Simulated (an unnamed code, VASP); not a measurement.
Two plane-wave programs on AlH8

```
CELL_PARAMETERS angstrom
-2.90604 2.90604 2.19713
2.90604 -2.90604 2.19713
2.90604 2.90604 -2.19713
ATOMIC_POSITIONS crystal
Al 0.52482 0.52482 0.00000
H 0.38344 0.83056 0.87446
H 0.95610 0.50898 0.12554
H 0.83056 0.95610 0.44712
H 0.50898 0.38344 0.55288
H 0.31004 0.99170 0.96106
H 0.03063 0.34898 0.03894
H 0.99170 0.03063 0.68165
H 0.34898 0.31004 0.31835
```

Alike in both runs: task relaxation of cell and atoms; functional PBE; k mesh 6 × 6 × 6; occupations gaussian, width 0.1 eV; no spin polarisation.

|  | VASP | unnamed code |
| --- | --- | --- |
| version | VASP 6.6.1 | unnamed code |
| potentials or method | VASP PAW PBE potentials, release 64 (Al, H) | scalar-relativistic, plane waves, PAW |
| plane-wave cutoff (eV) | 600 | 420 |
| valence electrons in the cell | 11 | 11 |

|  | VASP | unnamed code | unnamed code less VASP |
| --- | --- | --- | --- |
| gap on the k mesh at the Fermi level, each at its own relaxed structure (eV) | none | none | - |
| relaxed volume (Å³/atom) | 9.54 | 10.96 | +1.425 |
| relaxed length of the cell vector where the two differ most in proportion (Å) | 5.738 | 6.125 | +0.3870 |

A gap of «none» marks a metal or a gap that the smearing closes. One of these differences is far larger than is usual between the two programs; its cause wasn't traced.

Noted on VASP's run: the volume moved by over 15 %.

Run times:

|  | VASP | unnamed code |
| --- | --- | --- |
| wall time | not given | 86 s |
| run on | 1 core | 1 thread |
| processor | Intel Xeon Platinum 8488C (Sapphire Rapids) | Arm Neoverse V2 |
| launch command | `mpirun -np 1 vasp_std > vasp.out` | `dft run input.yaml --threads 1 --pin off --max-ram 2560MiB --backend cpu --events-out ev --progress --plain --runs-dir out` |

Each run was timed once on a host shared with other jobs, which can slow it. The unnamed code's time covers its whole relaxation, of 23 steps. The unnamed code was a development build. These times show the scale of the cost.
